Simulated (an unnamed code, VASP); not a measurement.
**Two plane-wave programs on Ba2Al**

Contents of INCAR:

```
SYSTEM = Ba2Al
ALGO = Fast ; EDIFF = 1E-7
EDIFFG = -0.04 ; ENCUT = 600
GGA = PE ; IBRION = 2
ISIF = 3 ; ISMEAR = 0
LASPH = .True. ; LCHARG = .False.
LREAL = .False. ; LWAVE = .False.
NELM = 80 ; NSW = 90
PREC = Accurate ; SIGMA = 0.1
```

Contents of KPOINTS:

```
k-points
0
Gamma
  4 4 4
  0 0 0
```

POSCAR

```
Ba2Al
1.0
    0.0000000000      4.5003009164      4.5003009164
    4.5003009164      0.0000000000      4.5003009164
    4.5003009164      4.5003009164      0.0000000000
Ba Al
4 2
Direct
    0.6250000000      0.6250000000      0.6250000000
    0.1250000000      0.6250000000      0.6250000000
    0.6250000000      0.6250000000      0.1250000000
    0.6250000000      0.1250000000      0.6250000000
    0.0000000000      0.0000000000      0.0000000000
    0.2500000000      0.2500000000      0.2500000000
```

Input for the unnamed code:

```yaml
crystal:
  lattice:
    - [0.0, 4.5003009164, 4.5003009164]
    - [4.5003009164, 0.0, 4.5003009164]
    - [4.5003009164, 4.5003009164, 0.0]
  atoms:
    - { symbol: Ba, position: [0.625, 0.625, 0.625] }
    - { symbol: Ba, position: [0.125, 0.625, 0.625] }
    - { symbol: Ba, position: [0.625, 0.625, 0.125] }
    - { symbol: Ba, position: [0.625, 0.125, 0.625] }
    - { symbol: Al, position: [0.0, 0.0, 0.0] }
    - { symbol: Al, position: [0.25, 0.25, 0.25] }
basis:
  ecutwfc: 420
kpoints:
  mp_grid: { grid: [4, 4, 4] }
hamiltonian:
  xc: pbe
scf:
  occupations: { method: gaussian, width: 0.1 }
  lower_state_search: "off"
output:
  forces: true
  stress: true
  eigenvalues: true
relax:
  adjacent_minimum: "off"
  f_tol: 0.04
  max_steps: 70
  cell: { stress_tol: 0.4 }
```

Alike in both runs: task relaxation of cell and atoms; functional PBE; k mesh 4 × 4 × 4; occupations gaussian, width 0.1 eV; no spin polarisation.

|  | VASP | unnamed code |
| --- | --- | --- |
| version | VASP 6.6.1 | unnamed code |
| potentials or method | VASP PAW PBE potentials, release 64 (Ba_sv, Al) | scalar-relativistic, plane waves, PAW |
| plane-wave cutoff (eV) | 600 | 420 |
| valence electrons in the cell | 46 | 46 |

The unnamed code gave:

* gap on the k mesh at the Fermi level, each at its own relaxed structure (eV): none
* relaxed volume (Å³/atom): 40.87
* relaxed length of the cell vector where the two differ most in proportion (Å): 7.026

What did VASP give for the same quantities?

gap on the k mesh at the Fermi level, each at its own relaxed structure (eV): none; relaxed volume (Å³/atom): 43.48; relaxed length of the cell vector where the two differ most in proportion (Å): 7.172.

A gap of «none» marks a metal or a gap that the smearing closes. One of these differences is far larger than is usual between the two programs; its cause wasn't traced.

Neither program's run includes spin-orbit coupling. Noted on VASP's run: the volume moved by over 15 %.

Run times:

|  | unnamed code | VASP |
| --- | --- | --- |
| wall time | 20 s | not given |
| run on | 1 thread | 1 core |
| processor | Intel Xeon Platinum 8488C (Sapphire Rapids) | Intel Xeon Platinum 8259CL (Skylake/Cascade Lake) |
| launch command | `dft run input.yaml --threads 1 --pin off --max-ram 2560MiB --backend cpu --events-out ev --progress --plain --runs-dir out` | `mpirun -np 1 vasp_std > vasp.out` |

Each time is that of a single run on a host shared with other jobs, which can slow it. The unnamed code's time covers its whole relaxation, of 5 steps. The unnamed code was a development build. These times show the scale of the cost.
